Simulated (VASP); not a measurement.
The system is Cu3O2.

```
CELL_PARAMETERS angstrom
-2.02298 2.02298 3.67362
2.02298 -2.02298 3.67362
2.02298 2.02298 -3.67362
ATOMIC_POSITIONS crystal
Cu 0.00000 0.00000 0.00000
Cu 0.75000 0.25000 0.50000
Cu 0.25000 0.75000 0.50000
O 0.50000 0.00000 0.50000
O 0.00000 0.50000 0.50000
```

| Quantity | Value |
| --- | --- |
| Program | VASP 6.6.1 |
| Task | relaxation of cell and atoms |
| Functional | LDA |
| Potentials or basis | VASP PAW LDA potentials, release 64 (Cu, O) |
| Cutoff | 600 eV |
| k mesh | 9 × 9 × 9 |
| Occupations | fermi-dirac, width 0.05 eV |
| Spin | no spin polarisation |

At the start: pressure -10.9 GPa; volume 12.03 Å³/atom.

Task: How do energy, volume and symmetry change on relaxing?

Result: Over 12 steps the energy falls by 34.8 meV/atom and the volume is 11.02 Å³/atom (-8.4 %); space group I4/mmm (No. 139, to 0.1 Å) before and after.

The path:
| step | energy change (eV) | largest force (eV/Å) | pressure (GPa) | volume (Å³) |
| --- | --- | --- | --- | --- |
| 1 | 0.0000 | 0.0000 | -10.94 | 60.14 |
| 2 | -0.0016 | 0.0000 | 11.83 | 53.26 |
| 3 | -0.1477 | 0.0000 | -1.21 | 56.50 |
| 4 | -0.1477 | 0.0000 | -0.89 | 56.43 |
| 5 | -0.1716 | 0.0000 | -0.30 | 55.47 |
| 6 | -0.1739 | 0.0000 | 0.32 | 54.94 |
| 7 | -0.1741 | 0.0000 | 0.20 | 55.04 |
| 8 | -0.1740 | 0.0000 | 0.26 | 55.01 |
| 9 | -0.1741 | 0.0000 | -0.16 | 55.15 |
| 10 | -0.1741 | 0.0000 | -0.04 | 55.10 |
| 11 | -0.1741 | 0.0000 | 0.17 | 55.08 |
| 12 | -0.1741 | 0.0000 | 0.06 | 55.09 |

Final structure:
```cif
data_structure
_symmetry_space_group_name_H-M 'P 1'
_symmetry_Int_Tables_number 1
_cell_length_a 4.5420
_cell_length_b 4.5420
_cell_length_c 4.5420
_cell_angle_alpha 129.011
_cell_angle_beta 129.011
_cell_angle_gamma 74.992
_cell_volume 55.09
loop_
_atom_site_label
_atom_site_type_symbol
_atom_site_fract_x
_atom_site_fract_y
_atom_site_fract_z
_atom_site_occupancy
Cu1 Cu 0.00000 0.00000 0.00000 1
Cu2 Cu 0.75000 0.25000 0.50000 1
Cu3 Cu 0.25000 0.75000 0.50000 1
O1 O 0.50000 0.00000 0.50000 1
O2 O 0.00000 0.50000 0.50000 1
```

Run time: the LDA cell relaxation behind this (5 atoms in its input) needed 26 min of wall time on one MPI rank of AMD EPYC 7R13 (Zen 3). The command was `mpirun -np 1 vasp_std > vasp.out`. The host was shared with other jobs, which can slow a run.
